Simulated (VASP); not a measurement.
# Ni (Fm-3m) in VASP: single point with PBE

Aim: the single point of Ni with PBE.

Everything below comes from runs of VASP 6.6.1. Logs are shortened: lines on timing, memory, paths and dates and some standing lists are left out, and cuts for length are marked.

### 1 The cell of the first run

Symmetry: Fm-3m, No. 225, cubic system. Conventional cell: a = 3.519 Å, b = 3.519 Å, c = 3.519 Å, α = 90.00°, β = 90.00°, γ = 90.00°. Within 3.3 Å of Ni (site symmetry m-3m) lie 12 Ni at 2.49 Å.

### 2 Single point, PBE, collinear spin, antiferromagnetic start

Contents of INCAR:

```
PREC = Accurate ; ENCUT = 520
EDIFF = 1E-6 ; ISMEAR = 0
SIGMA = 0.05 ; LREAL = False
LASPH = True ; NELM = 150
ALGO = Normal ; ISIF = 2
LWAVE = False ; LCHARG = False
ISPIN = 2 ; MAGMOM = 0.8 -0.8
LORBIT = 11 ; LMAXMIX = 4
GGA = PE ; NBANDS = 21
```

Contents of KPOINTS:

```
regular mesh
0
Gamma
  14 14 10
```

Contents of POSCAR:

```
Ni
1.0
    0.0000000000      1.7593096198     -1.7593096198
    0.0000000000      1.7593096198      1.7593096198
    3.5186192396      0.0000000000      0.0000000000
Ni
2
Direct
    0.0000000000      0.0000000000      0.0000000000
    0.5000000000      0.5000000000      0.5000000000
```

Potentials or basis: VASP PAW PBE potentials, release 64 (Ni).

Run with:

```console
cat potpaw_PBE.64/Ni/POTCAR > POTCAR
mpirun -np 1 vasp_std > vasp.out
```

OUTCAR:

```text
PREC = Accurate
   ENCUT = 520
   EDIFF = 1E-6
   ISMEAR = 0
   LREAL = False
   LASPH = True
   NELM = 150
   ISIF = 2
   ISPIN = 2
   LORBIT = 11
   GGA = PE

 ion  position               nearest neighbor table
   1  0.000  0.000  0.000-   2 2.49   2 2.49   2 2.49   2 2.49   2 2.49   2 2.49   2 2.49   2 2.49

   2  0.500  0.500  0.500-   1 2.49   1 2.49   1 2.49   1 2.49   1 2.49   1 2.49   1 2.49   1 2.49

  LATTYP: Found a simple tetragonal cell.
 ALAT       =     2.4880395247
 C/A-ratio  =     1.4142135624

  Lattice vectors:

 A1 = (   0.0000000000,   1.7593096198,  -1.7593096198)
 A2 = (   0.0000000000,   1.7593096198,   1.7593096198)
 A3 = (   3.5186192396,   0.0000000000,   0.0000000000)

Analysis of symmetry for initial positions (statically):
=====================================================================
 Subroutine PRICEL returns following result:

  LATTYP: Found a face centered cubic cell.
 ALAT       =     3.5186192396
[... 12 lines left out ...]
 Subroutine GETGRP returns: Found 16 space group operations
 (whereof 16 operations were pure point group operations)
 out of a pool of 16 trial point group operations.

The static configuration has the point symmetry D_4h.

Analysis of symmetry for dynamics (positions and initial velocities):
=====================================================================
 Subroutine PRICEL returns following result:

  LATTYP: Found a face centered cubic cell.
 ALAT       =     3.5186192396
[... 12 lines left out ...]
 Subroutine GETGRP returns: Found 16 space group operations
 (whereof 16 operations were pure point group operations)
 out of a pool of 16 trial point group operations.

The dynamic configuration has the point symmetry D_4h.

Analysis of structural, dynamic, and magnetic symmetry:
=====================================================================
 Subroutine PRICEL returns following result:

  LATTYP: Found a face centered cubic cell.
 ALAT       =     3.5186192396
[... 12 lines left out ...]
 Subroutine GETGRP returns: Found 16 space group operations
 (whereof 16 operations were pure point group operations)
 out of a pool of 16 trial point group operations.

The overall configuration has the point symmetry D_4h.

 Subroutine INISYM returns: Found 16 space group operations
 (whereof 16 operations are pure point group operations),
 and found     2 'primitive' translations

----------------------------------------------------------------------------------------

                                     Primitive cell

  volume of cell :      10.8907
[... 110 lines left out ...]
  Thomas-Fermi vector in A             =   2.689770
   LORBIT       =     11    0 simple, 1 ext, 2 COOP (PROOUT), +10 PAW based schemes
   GGA     = PE    functional components
   LHFCALC =     F    Hartree Fock is set to
   AEXX    =    0.0000 exact exchange contribution
   IVDW    =     0    specifies the selected vdW correction
   LEPSILON=     F    determine dielectric tensor
   LRPA    =     F    only Hartree local field effects (RPA)
 spin polarized calculation
 Gauss-broadening in eV      SIGMA  =   0.05
  energy-cutoff  :      520.00
  volume of cell :       21.78
 maximum number of plane-waves:       606
 NGX is ok and might be reduce to    20

 number of electron      19.9999988 magnetization       0.0000000

 number of electron      19.9999989 magnetization      -0.0000000

 Free energy of the ion-electron system (eV)
  ---------------------------------------------------
  ext. energy  EPLUGINS =         0.00000000
  ---------------------------------------------------
  free energy    TOTEN  =       -10.83174883 eV

  energy without entropy =      -10.82312458  energy(sigma->0) =      -10.82743671

 E-fermi :   9.1656     XC(G=0): -13.2481

 val. band max:        9.1645520336   @ k =   0.3571   0.0714   0.0000
 cond. band min:       9.1672704693   @ k =   0.1429   0.0000   0.3000
 fundamental gap:      0.0027184356
 Fermi energy:         9.1656268884

 spin component 1

 k-point     1 :       0.0000    0.0000    0.0000
  band No.  band energies     occupation
      1       0.3412      1.00000
      2       4.9048      1.00000
      3       5.4816      1.00000
      4       7.3214      1.00000
      5       7.3214      1.00000
      6       7.3462      1.00000
[... 565 lines left out ...]
     20      35.5769      0.00000
     21      37.9572      0.00000

 [... further k-points ...]

 spin component 2

 k-point     1 :       0.0000    0.0000    0.0000
  band No.  band energies     occupation
      1       0.3412      1.00000
      2       4.9048      1.00000
      3       5.4816      1.00000
      4       7.3214      1.00000
      5       7.3214      1.00000
      6       7.3462      1.00000
[... 565 lines left out ...]
     20      35.5769      0.00000
     21      37.9572      0.00000

 [... further k-points ...]

------------------------ aborting loop because EDIFF is reached ----------------------------------------

  FORCE on cell =-STRESS in cart. coord.  units (eV):
  Direction    XX          YY          ZZ          XY          YZ          ZX
  --------------------------------------------------------------------------------------
  -------------------------------------------------------------------------------------
  Total       -0.1941825     -0.1120438     -0.1120438      0.0000000      0.0000000      0.0000000
  in kB      -14.2834767     -8.2416014     -8.2416014      0.0000000      0.0000000      0.0000000
  external PRESSURE =     -10.2555598 kB  Pullay stress =       0.0000000 kB

 VOLUME and BASIS-vectors are now :
 -----------------------------------------------------------------------------
  energy-cutoff  :      520.00
  volume of cell :       21.78
      direct lattice vectors                 reciprocal lattice vectors
     0.000000000  1.759309620 -1.759309620     0.000000000  0.284202391 -0.284202391
     0.000000000  1.759309620  1.759309620     0.000000000  0.284202391  0.284202391
     3.518619240  0.000000000  0.000000000     0.284202391  0.000000000  0.000000000

 POSITION                                       TOTAL-FORCE (eV/Angst)
 -----------------------------------------------------------------------------------
      0.00000      0.00000      0.00000        -0.000000      0.000000     -0.000000
      1.75931      1.75931      0.00000         0.000000     -0.000000      0.000000
 -----------------------------------------------------------------------------------
    total drift:                                0.000000      0.000000      0.000000

  FREE ENERGIE OF THE ION-ELECTRON SYSTEM (eV)
  ---------------------------------------------------
  free  energy   TOTEN  =       -10.8317488322 eV

  energy  without entropy=      -10.8231245832  energy(sigma->0) =      -10.82743671

 total charge

# of ion       s       p       d       tot
------------------------------------------
    1        0.494   0.492   8.324   9.310
    2        0.494   0.492   8.324   9.310
--------------------------------------------------
tot          0.988   0.985  16.648  18.620

 magnetization (x)

# of ion       s       p       d       tot
------------------------------------------
    1        0.000   0.002   0.197   0.199
    2       -0.000  -0.002  -0.197  -0.199
--------------------------------------------------
tot          0.000   0.000   0.000   0.000
```

OSZICAR:

```text
N       E                     dE             d eps       ncg     rms          rms(c)
DAV:   1     0.957826978979E+02    0.95783E+02   -0.88652E+03 19938   0.134E+03
DAV:   2    -0.731085020753E+01   -0.10309E+03   -0.95286E+02 18609   0.234E+02
DAV:   3    -0.127845847441E+02   -0.54737E+01   -0.52961E+01 20477   0.619E+01
DAV:   4    -0.128594982126E+02   -0.74913E-01   -0.74839E-01 20710   0.671E+00
DAV:   5    -0.128618241557E+02   -0.23259E-02   -0.23258E-02 20759   0.118E+00    0.140E+01
DAV:   6    -0.115353063160E+02    0.13265E+01   -0.78118E+00 21423   0.577E+01    0.849E+00
DAV:   7    -0.108660807515E+02    0.66923E+00   -0.17689E+00 21229   0.239E+01    0.244E+00
DAV:   8    -0.108360577970E+02    0.30023E-01   -0.19226E-02 25524   0.227E+00    0.815E-01
DAV:   9    -0.108327033634E+02    0.33544E-02   -0.16290E-03 25357   0.410E-01    0.319E-01
DAV:  10    -0.108317138306E+02    0.98953E-03   -0.15597E-04 28857   0.169E-01    0.805E-02
DAV:  11    -0.108317460229E+02   -0.32192E-04   -0.41376E-05 26993   0.161E-01    0.258E-02
DAV:  12    -0.108317485918E+02   -0.25688E-05   -0.49739E-06 24853   0.457E-02    0.888E-03
DAV:  13    -0.108317488322E+02   -0.24040E-06   -0.96280E-07 13082   0.133E-02
   1 F= -.10831749E+02 E0= -.10827437E+02  d E =-.862425E-02  mag=     0.0000
```

stdout:

```text
POSCAR found type information on POSCAR Ni
 POSCAR found :  1 types and       2 ions
 scaLAPACK will be used
 LDA part: xc-table for (Slater+PW92), standard interpolation
 POSCAR, INCAR and KPOINTS ok, starting setup
 FFT: planning ... GRIDC
 FFT: planning ... GRID_SOFT
 FFT: planning ... GRID
 WAVECAR not read
 entering main loop
```

It took 68 s on 1 thread of Intel Xeon 6975P-C (Granite Rapids), shared host; peak memory 0.24 GiB.

What came out:

| Quantity | Value |
| --- | --- |
| Free energy | -10.8317 eV |
| Pressure | -1.0 GPa |
| Band gap on the k mesh | zero (filled and empty bands overlap) |
| Net moment | 0.00 μB per cell |
| Site moments | Ni +0.20, -0.20 μB |
| Valence electrons inside the program's atomic spheres | Ni 9.31 |
